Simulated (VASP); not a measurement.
# Be3TeSe2 (P6/mmm) in VASP: a series of runs

Be3TeSe2 is run at these levels: PBE; tasks: single point, relaxation of cell and atoms.

All numbers are computed with VASP 6.6.1; they aren't measurements. Logs are shortened: lines on timing, memory, paths and dates and some standing lists are left out, and cuts for length are marked.

## 1. The cell of the first run

The structure is hexagonal, space group P6/mmm (No. 191). Conventional cell: a = 4.594 Å, b = 4.594 Å, c = 8.429 Å, α = 90.00°, β = 90.00°, γ = 120.00°. Be (site symmetry 6mm) has 1 Be at 2.04 Å and 1 Te at 2.17 Å within 2.7 Å. Within 2.7 Å of Be (site symmetry 6/mmm) lie 2 Be at 2.04 Å and 6 Se at 2.65 Å. Within 2.9 Å of Te (site symmetry 6/mmm) lie 2 Be at 2.17 Å. Within 3.5 Å of Se (site symmetry -6m2) lie 9 Be at 2.65 to 3.35 Å and 3 Se at 2.65 Å.

The cell was generated, and may not be a known phase.

## 2. Single point, PBE

File INCAR:

```
ALGO = Normal ; EDIFF = 1E-6
ENCUT = 600 ; GGA = PE
GGA_COMPAT = F ; ISIF = 2
ISMEAR = 0 ; LASPH = T
LCHARG = F ; LREAL = F
LWAVE = F ; NBANDS = 21
NELM = 120 ; PREC = Accurate
SIGMA = 0.15
```

File KPOINTS:

```
k-points
0
Gamma
  4 4 2
```

File POSCAR:

```
Be3TeSe2
1.0
    4.5941897724     -0.0000000033      0.0000000000
   -2.2970948833      3.9786850544      0.0000000000
    0.0000000000      0.0000000000      8.4288168668
Be Te Se
3 1 2
Direct
    0.0000000000      0.0000000000      0.7423028560
    0.0000000000      0.0000000000      0.2576971440
    0.0000000000      0.0000000000      0.5000000000
    0.0000000000      0.0000000000      0.0000000000
    0.3333333333      0.6666666667      0.5000000000
    0.6666666667      0.3333333333      0.5000000000
```

Potentials or basis: VASP PAW PBE potentials, release 64 (Be, Te, Se).

The run is started by

```bash
cat potpaw_PBE.64/Be/POTCAR potpaw_PBE.64/Te/POTCAR potpaw_PBE.64/Se/POTCAR > POTCAR
mpirun -np 1 vasp_std > vasp.out
```

OUTCAR:

```text
EDIFF = 1E-6
   ENCUT = 600
   GGA = PE
   ISIF = 2
   ISMEAR = 0
   LASPH = T
   LREAL = F
   NELM = 120
   PREC = Accurate

 ion  position               nearest neighbor table
   1  0.000  0.000  0.742-   3 2.04   4 2.17
   2  0.000  0.000  0.258-   3 2.04   4 2.17
   3  0.000  0.000  0.500-   1 2.04   2 2.04
   4  0.000  0.000  0.000-   1 2.17   2 2.17
   5  0.333  0.667  0.500-   6 2.65   6 2.65   6 2.65
   6  0.667  0.333  0.500-   5 2.65   5 2.65   5 2.65

  LATTYP: Found a hexagonal cell.
 ALAT       =     4.5941897724
 C/A-ratio  =     1.8346688501

  Lattice vectors:

 A1 = (   4.5941897724,  -0.0000000033,   0.0000000000)
 A2 = (  -2.2970948833,   3.9786850544,   0.0000000000)
 A3 = (   0.0000000000,   0.0000000000,   8.4288168668)

Analysis of symmetry for initial positions (statically):
=====================================================================
 Subroutine PRICEL returns:
 Original cell was already a primitive cell.

 Routine SETGRP: Setting up the symmetry group for a
 hexagonal supercell.

 Subroutine GETGRP returns: Found 24 space group operations
 (whereof 24 operations were pure point group operations)
 out of a pool of 24 trial point group operations.

The static configuration has the point symmetry D_6h.

Analysis of symmetry for dynamics (positions and initial velocities):
=====================================================================
 Subroutine PRICEL returns:
 Original cell was already a primitive cell.

 Routine SETGRP: Setting up the symmetry group for a
 hexagonal supercell.

 Subroutine GETGRP returns: Found 24 space group operations
 (whereof 24 operations were pure point group operations)
 out of a pool of 24 trial point group operations.

The dynamic configuration has the point symmetry D_6h.

 Subroutine INISYM returns: Found 24 space group operations
 (whereof 24 operations are pure point group operations),
 and found     1 'primitive' translations

----------------------------------------------------------------------------------------

                                     Primitive cell

  volume of cell :     154.0689

  direct lattice vectors                    reciprocal lattice vectors
     4.594189772 -0.000000003  0.000000000     0.217666237  0.125669660  0.000000000
    -2.297094883  3.978685054  0.000000000     0.000000000  0.251339321  0.000000000
     0.000000000  0.000000000  8.428816867     0.000000000  0.000000000  0.118640613

  length of vectors
     4.594189772  4.594189772  8.428816867     0.251339321  0.251339321  0.118640613

  position of ions in fractional coordinates (direct lattice)
     0.000000000  0.000000000  0.742302856
     0.000000000  0.000000000  0.257697144
     0.000000000  0.000000000  0.500000000
     0.000000000  0.000000000  0.000000000
     0.333333333  0.666666667  0.500000000
     0.666666667  0.333333333  0.500000000

  ion indices of the primitive-cell ions
   primitive index   ion index
                 1           1
                 2           2
                 3           3
                 4           4
                 5           5
                 6           6

----------------------------------------------------------------------------------------

 KPOINTS: k-points

Automatic generation of k-mesh.
 Grid dimensions read from file:
 generate k-points for:    4    4    2

 Generating k-lattice:

  Cartesian coordinates                     Fractional coordinates (reciprocal lattice)
     0.054416559  0.031417415  0.000000000     0.250000000 -0.000000000  0.000000000
     0.000000000  0.062834830  0.000000000     0.000000000  0.250000000  0.000000000
     0.000000000  0.000000000  0.059320307     0.000000000  0.000000000  0.500000000

  Length of vectors
     0.062834830  0.062834830  0.059320307

  Shift w.r.t. Gamma in fractional coordinates (k-lattice)
     0.000000000  0.000000000  0.000000000

 Subroutine IBZKPT returns following result:
 ===========================================

 Found      8 irreducible k-points:

 Following reciprocal coordinates:
            Coordinates               Weight
  0.000000  0.000000  0.000000      1.000000
  0.250000  0.000000  0.000000      6.000000
  0.500000  0.000000  0.000000      3.000000
  0.250000  0.250000  0.000000      6.000000
  0.000000  0.000000  0.500000      1.000000
  0.250000  0.000000  0.500000      6.000000
  0.500000  0.000000  0.500000      3.000000
  0.250000  0.250000  0.500000      6.000000
   k-points           NKPTS =      8   k-points in BZ     NKDIM =      8   number of bands    NBANDS=     21
   number of dos      NEDOS =    301   number of ions     NIONS =      6
   total plane-waves  NPLWV = 112000
   dimension x,y,z NGX =    40 NGY =   40 NGZ =   70
   dimension x,y,z NGXF=    80 NGYF=   80 NGZF=  140
   ions per type =               3   1   2
   NGX,Y,Z   is equivalent  to a cutoff of  14.47, 14.47, 13.81 a.u.
   NGXF,Y,Z  is equivalent  to a cutoff of  28.95, 28.95, 27.61 a.u.
[... 48 lines left out ...]

 number of electron      24.0000001 magnetization

 Free energy of the ion-electron system (eV)
  ---------------------------------------------------
  ext. energy  EPLUGINS =         0.00000000
  ---------------------------------------------------
  free energy    TOTEN  =       -16.66026381 eV

  energy without entropy =      -16.62051465  energy(sigma->0) =      -16.64038923

 E-fermi :   1.9665     XC(G=0):  -7.9300

 val. band max:        1.9307284943   @ k =   0.2500   0.0000   0.5000
 cond. band min:       2.0036938225   @ k =   0.2500   0.0000   0.0000
 fundamental gap:      0.0729653283
 Fermi energy:         1.9664686730

 k-point     1 :       0.0000    0.0000    0.0000
  band No.  band energies     occupation
      1     -13.5187      2.00000
      2      -8.6644      2.00000
      3      -8.5423      2.00000
      4      -3.5168      2.00000
      5      -3.0233      2.00000
      6      -3.0233      2.00000
[... 13 lines left out ...]
     20       7.7883      0.00000
     21       8.8037      0.00000

 k-point     2 :       0.2500    0.0000    0.0000
  band No.  band energies     occupation
      1     -13.1108      2.00000
      2      -9.7323      2.00000
      3      -8.4410      2.00000
      4      -3.8210      2.00000
      5      -3.2727      2.00000
      6      -3.0768      2.00000
[... 13 lines left out ...]
     20       7.5126      0.00000
     21       8.3473      0.00000

 k-point     3 :       0.5000    0.0000    0.0000
  band No.  band energies     occupation
      1     -12.3568      2.00000
      2     -11.0020      2.00000
      3      -8.3336      2.00000
      4      -4.2944      2.00000
      5      -3.7167      2.00000
      6      -2.3644      2.00000
[... 13 lines left out ...]
     20       7.3493      0.00000
     21       8.0698      0.00000

 k-point     4 :       0.2500    0.2500    0.0000
  band No.  band energies     occupation
      1     -12.3777      2.00000
      2     -10.9472      2.00000
      3      -8.3361      2.00000
      4      -5.2248      2.00000
      5      -2.4347      2.00000
      6      -1.5429      2.00000
[... 13 lines left out ...]
     20       7.7760      0.00000
     21       8.5676      0.00000

 k-point     5 :       0.0000    0.0000    0.5000
  band No.  band energies     occupation
      1     -13.5185      2.00000
      2      -8.6644      2.00000
      3      -8.5508      2.00000
      4      -3.0751      2.00000
      5      -3.0233      2.00000
      6      -3.0233      2.00000
[... 13 lines left out ...]
     20       6.4365      0.00000
     21       6.8131      0.00000

 k-point     6 :       0.2500    0.0000    0.5000
  band No.  band energies     occupation
      1     -13.1106      2.00000
      2      -9.7322      2.00000
      3      -8.4463      2.00000
      4      -3.8196      2.00000
      5      -3.3402      2.00000
      6      -2.5860      2.00000
[... 13 lines left out ...]
     20       6.7871      0.00000
     21       7.8677      0.00000

 k-point     7 :       0.5000    0.0000    0.5000
  band No.  band energies     occupation
      1     -12.3567      2.00000
      2     -11.0017      2.00000
      3      -8.3352      2.00000
      4      -4.2929      2.00000
      5      -3.7871      2.00000
      6      -2.0149      2.00000
[... 13 lines left out ...]
     20       7.2749      0.00000
     21       7.6816      0.00000

 k-point     8 :       0.2500    0.2500    0.5000
  band No.  band energies     occupation
      1     -12.3776      2.00000
      2     -10.9471      2.00000
      3      -8.3358      2.00000
      4      -5.2479      2.00000
      5      -2.1293      2.00000
      6      -1.6650      2.00000
[... 13 lines left out ...]
     20       7.2657      0.00000
     21       8.4068      0.00000

------------------------ aborting loop because EDIFF is reached ----------------------------------------

  FORCE on cell =-STRESS in cart. coord.  units (eV):
  Direction    XX          YY          ZZ          XY          YZ          ZX
  --------------------------------------------------------------------------------------
  -------------------------------------------------------------------------------------
  Total        0.2121727      0.2121727      0.2140852      0.0000000     -0.0000000     -0.0000000
  in kB        2.2064040      2.2064040      2.2262919      0.0000000     -0.0000000     -0.0000000
  external PRESSURE =       2.2130333 kB  Pullay stress =       0.0000000 kB

 VOLUME and BASIS-vectors are now :
 -----------------------------------------------------------------------------
  energy-cutoff  :      600.00
  volume of cell :      154.07
      direct lattice vectors                 reciprocal lattice vectors
     4.594189772 -0.000000003  0.000000000     0.217666237  0.125669660  0.000000000
    -2.297094883  3.978685054  0.000000000     0.000000000  0.251339321  0.000000000
     0.000000000  0.000000000  8.428816867     0.000000000  0.000000000  0.118640613

 POSITION                                       TOTAL-FORCE (eV/Angst)
 -----------------------------------------------------------------------------------
      0.00000      0.00000      6.25673         0.000000      0.000000     -0.026553
      0.00000      0.00000      2.17208         0.000000      0.000000      0.026553
      0.00000      0.00000      4.21441         0.000000      0.000000      0.000000
      0.00000      0.00000      0.00000         0.000000      0.000000      0.000000
      0.00000      2.65246      4.21441        -0.000000     -0.000000      0.000000
      2.29709      1.32623      4.21441         0.000000      0.000000      0.000000
 -----------------------------------------------------------------------------------
    total drift:                                0.000000      0.000000      0.000000

  FREE ENERGIE OF THE ION-ELECTRON SYSTEM (eV)
  ---------------------------------------------------
  free  energy   TOTEN  =       -16.6602638075 eV

  energy  without entropy=      -16.6205146496  energy(sigma->0) =      -16.64038923
```

It took 62 s on 1 thread of Intel Xeon (Emerald Rapids), shared host; peak memory 0.33 GiB.

Results:

| Item | Value |
| --- | --- |
| Free energy | -16.6603 eV |
| Pressure | 0.2 GPa |
| Largest force | 0.027 eV/Å |
| Band gap on the k mesh | zero (bands 12 and 13 overlap by 0.30 eV) |

Forces on the atoms (eV/Å):
```
Be   0.000  0.000 -0.027
Be   0.000  0.000  0.027
Be   0.000  0.000  0.000
Te   0.000  0.000  0.000
Se   0.000  0.000  0.000
Se   0.000  0.000  0.000
```

Caveat: the k points lie up to 0.39 Å⁻¹ apart; semilocal functionals underestimate gaps, and a narrow one can read as zero; spin-orbit coupling is left out, which moves the levels of the heavy elements.

## 3. Relaxation of cell and atoms, PBE

This run uses another cell than the first one, of 18.10 Å³/atom.

File INCAR:

```
SYSTEM = Be3TeSe2
PREC = Accurate
ENCUT = 600
EDIFF = 1E-7
ISMEAR = 0
SIGMA = 0.15
LREAL = .False.
LASPH = .True.
NELM = 120
ALGO = Normal
ISIF = 3
LWAVE = .False.
LCHARG = .False.
GGA = PE
IBRION = 2
NSW = 36
EDIFFG = -0.08
GGA_COMPAT = .False.
NELMIN = 4
```

File KPOINTS:

```
Automatic mesh
0
Gamma
  3 3 2
  0 0 0
```

File POSCAR:

```
Be3TeSe2
1.0
    4.3015776200      0.0000000000      0.0000000000
   -2.1507888100      3.7252755000      0.0000000000
    0.0000000000      0.0000000000      6.7779030800
Be Te Se
3 1 2
Direct
    0.3333333300      0.6666666700      0.5000000000
    0.6666666700      0.3333333300      0.5000000000
    0.0000000000      0.0000000000      0.0000000000
    0.0000000000      0.0000000000      0.5000000000
    0.3333333300      0.6666666700      0.0000000000
    0.6666666700      0.3333333300      0.0000000000
```

Potentials or basis: VASP PAW PBE potentials, release 64 (Be, Te, Se).

The run is started by

```bash
cat potpaw_PBE.64/Be/POTCAR potpaw_PBE.64/Te/POTCAR potpaw_PBE.64/Se/POTCAR > POTCAR
mpirun -np 1 vasp_std > vasp.out
```

It took 6.6 min on 1 thread of Intel Xeon 8481C, shared host; peak memory 0.27 GiB.

It converged, with:

| Quantity | Value |
| --- | --- |
| Free energy | -19.5390 eV |
| Relaxed volume | 16.55 Å³/atom |
| Relaxed cell | a = 4.911 Å, b = 4.911 Å, c = 4.753 Å, α = 90.00°, β = 90.00°, γ = 120.00° |
| Space group after relaxing (to 0.1 Å) | P6/mmm (No. 191) |
| Energy gained by relaxing | 475.4 meV/atom |
| Ionic steps | 16 |
| Pressure after relaxing | 0.0 GPa |
| Band gap on the k mesh | zero (bands 12 and 13 overlap by 1.07 eV) |

Stress tensor (GPa, compression positive):
```
 0.23  0.00  0.00
 0.00  0.23  0.00
 0.00  0.00 -0.59
```

Step by step:
```
step  energy change (eV)  largest force (eV/Å)  pressure (GPa)  volume (Å³)
   1              0.0000                0.0000           12.14       108.61
   2             -0.8238                0.0000           -5.67       130.98
   3             -0.9340                0.0000           -2.20       124.03
   4             -0.9343                0.0000           -2.38       124.35
   5             -1.1183                0.0000           -2.88       120.53
   6             -1.7853                0.0000           -3.58       109.86
   7             -2.3605                0.0000           13.37        87.38
   8             -2.2950                0.0000           -0.70       101.47
   9             -2.6823                0.0000            3.46        94.50
  10             -2.6769                0.0000            7.23        90.96
  11             -2.7091                0.0000            4.97        92.84
  12             -2.7556                0.0000            5.35        93.20
  13             -2.7610                0.0000            5.12        93.13
  14             -2.8275                0.0000            2.51        95.96
  15             -2.8515                0.0000           -0.47        99.89
  16             -2.8524                0.0000           -0.04        99.28
```

Final structure:
```xyz
6
Lattice="4.9110 0.0000 0.0000 -2.4555 4.2530 0.0000 0.0000 0.0000 4.7533" Properties=species:S:1:pos:R:3 pbc="T T T"
Be    0.0000    2.8353    2.3766
Be    2.4555    1.4177    2.3766
Be    0.0000    0.0000    0.0000
Te    0.0000    0.0000    2.3766
Se    0.0000    2.8353    0.0000
Se    2.4555    1.4177    0.0000
```

Levels at points of the mesh, in eV from the Fermi level:
| k point | band 8 | band 9 | band 10 | band 11 | band 12 | band 13 | band 14 | band 15 | band 16 |
| --- | --- | --- | --- | --- | --- | --- | --- | --- | --- |
| (0.00, 0.00, 0.00) | -4.33 | -2.79 | -2.67 | -2.29 | -0.15 | -0.15 | 1.12 | 1.12 | 1.74 |
| (0.00, 0.00, 0.50) | -3.20 | -3.20 | -3.15 | -2.38 | -2.38 | -0.56 | -0.56 | 1.57 | 2.20 |

Caveat: the k points lie up to 0.66 Å⁻¹ apart in the final cell, too coarse for converged energies and pressures of a metal; a cell axis changed by over 15 % at a fixed basis, so the end point is rough; spin-orbit coupling is left out, which moves the levels of the heavy elements.

## 4. Relaxation of cell and atoms, PBE

This run uses another cell than the first one, of 17.42 Å³/atom.

File INCAR:

```
SYSTEM = Be3TeSe2
PREC = Accurate
ENCUT = 600
EDIFF = 1E-7
ISMEAR = 0
SIGMA = 0.15
LREAL = .FALSE.
LASPH = .TRUE.
NELM = 120
ALGO = Normal
ISIF = 3
LWAVE = .FALSE.
LCHARG = .FALSE.
GGA = PE
IBRION = 2
NSW = 36
EDIFFG = -0.08
GGA_COMPAT = .FALSE.
NELMIN = 4
```

File KPOINTS:

```
regular mesh
0
G
  3 3 3
  0 0 0
```

File POSCAR:

```
Be3TeSe2
1.0
    5.7734488900      0.0000000000      0.0000000000
   -2.8867244500      4.9999534100      0.0000000000
    0.0000000000      0.0000000000      3.6215280500
Be Te Se
3 1 2
Direct
    0.5000000000      0.0000000000      0.5000000000
    0.5000000000      0.5000000000      0.5000000000
    0.0000000000      0.5000000000      0.5000000000
    0.0000000000      0.0000000000      0.0000000000
    0.3333333300      0.6666666700      0.0000000000
    0.6666666700      0.3333333300      0.0000000000
```

The run is started by

```bash
cat potpaw_PBE.64/Be/POTCAR potpaw_PBE.64/Te/POTCAR potpaw_PBE.64/Se/POTCAR > POTCAR
mpirun -np 1 vasp_std > vasp.out
```

It took 86 s on 1 thread of Intel Xeon 8481C, shared host; peak memory 0.27 GiB.

The run converged. Its results:

| Property | Result |
| --- | --- |
| Free energy | -19.3999 eV |
| Relaxed volume | 17.88 Å³/atom |
| Relaxed cell | a = 6.232 Å, b = 6.232 Å, c = 3.190 Å, α = 90.00°, β = 90.00°, γ = 120.00° |
| Space group after relaxing (to 0.1 Å) | P6/mmm (No. 191) |
| Energy gained by relaxing | 248.7 meV/atom |
| Ionic steps | 8 |
| Pressure after relaxing | -0.4 GPa |
| Band gap on the k mesh | zero (bands 12 and 13 overlap by 1.56 eV) |

Stress tensor (GPa, compression positive):
```
-0.59  0.00  0.00
 0.00 -0.59  0.00
 0.00  0.00 -0.06
```

Step by step:
```csv
step,energy change (eV),largest force (eV/Å),pressure (GPa),volume (Å³)
1,0.0000,0.0000,0.27,104.54
2,-1.2625,0.0000,-0.23,104.47
3,-1.4108,0.0000,0.48,104.28
4,-1.4421,0.0000,2.57,103.68
5,-1.4790,0.0000,1.54,103.99
6,-1.4799,0.0000,1.69,103.94
7,-1.4787,0.0000,1.83,103.90
8,-1.4919,0.0000,-0.41,107.29
```

Final structure:
```
Be Te Se
1.0
     6.23190    0.00000    0.00000
    -3.11595    5.39698    0.00000
     0.00000    0.00000    3.19013
Be Te Se
3 1 2
Direct
  0.50000 0.00000 0.50000
  0.50000 0.50000 0.50000
  0.00000 0.50000 0.50000
  0.00000 0.00000 0.00000
  0.33333 0.66667 0.00000
  0.66667 0.33333 0.00000
```

Levels at points of the mesh, in eV from the Fermi level:
```
           k point  band 9  band 10  band 11  band 12  band 13  band 14
(0.00, 0.00, 0.00)   -1.45    -1.45    -0.77     0.84     3.09     3.29
```

Caveat: the k points lie up to 0.66 Å⁻¹ apart in the final cell, too coarse for converged energies and pressures of a metal; spin-orbit coupling is left out, which moves the levels of the heavy elements.

## 5. Overview

| task | cell | k mesh | gap on the mesh (eV) | pressure (GPa) | relaxed volume (Å³/atom) |
| --- | --- | --- | --- | --- | --- |
| single point | a = 4.594, b = 4.594, c = 8.429 Å, angles 90.0, 90.0, 120.0°, 6 atoms, atomic positions A | 4 × 4 × 2 | none | 0.2 | - |
| relaxation of cell and atoms | relaxed from a = 4.302, b = 4.302, c = 6.778 Å, angles 90.0, 90.0, 120.0°, 6 atoms, atomic positions B | 3 × 3 × 2 | none | 0.0 | 16.55 |
| relaxation of cell and atoms | relaxed from a = 5.773, b = 5.773, c = 3.622 Å, angles 90.0, 90.0, 120.0°, 6 atoms, atomic positions C | 3 × 3 × 3 | none | -0.4 | 17.88 |

Alike in all rows: level PBE; potentials or basis VASP PAW PBE potentials, release 64 (Be, Te, Se); no spin polarisation; cutoff (eV) 600; smearing gaussian 0.15 eV.

Caveats: all runs use coarse meshes; spin-orbit coupling is left out, which moves the levels of the heavy elements; semilocal functionals underestimate gaps, and a narrow one can read as zero (at least some runs); a cell axis changed by over 15 % at a fixed basis, so the end point is rough (at least some runs).

Total energies depend on the potentials used, so only differences within one code and one set of settings carry meaning.

The gap in the log of VASP goes by the Fermi energy; the results here count the filled bands.